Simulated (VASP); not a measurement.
Input of a VASP 6.6.1 run:

Contents of INCAR:

```
PREC = Accurate
ENCUT = 520
EDIFF = 1E-6
ISMEAR = 0
SIGMA = 0.05
LREAL = False
LASPH = True
NELM = 100
ALGO = Normal
ISIF = 2
LWAVE = False
LCHARG = False
GGA = CA
NBANDS = 15
```

Contents of KPOINTS:

```
Automatic mesh
0
Gamma
  8 8 8
```

The input POSCAR:

```
AcP
1.0
    2.1727516777      1.2544387661      3.5438996263
   -2.1727516777      1.2544387661      3.5438996263
    0.0000000000     -2.5088775319      3.5438996264
Ac P
1 1
Direct
    0.5000000000      0.5000000000      0.5000000000
    0.0000000000      0.0000000000      0.0000000000
```

Potentials or basis: VASP PAW LDA potentials, release 64 (Ac, P).

Launch:

```bash
$ cat potpaw_LDA.64/Ac/POTCAR potpaw_LDA.64/P/POTCAR > POTCAR
$ mpirun -np 1 vasp_std > vasp.out
```

Task: Estimate the pressure.

Result: 1.6 GPa.

Task: What does it give for the band gap on the k mesh?

Result: Zero (bands 8 and 9 overlap by 0.02 eV).

Caveat: spin-orbit coupling is left out, which moves the levels of the heavy elements.

Time and hardware: the LDA single point behind this (2 atoms in its input) took 24 s (wall time) on one MPI rank of Intel Xeon Platinum 8559C (Emerald Rapids). The host was shared with other jobs, which can slow a run.
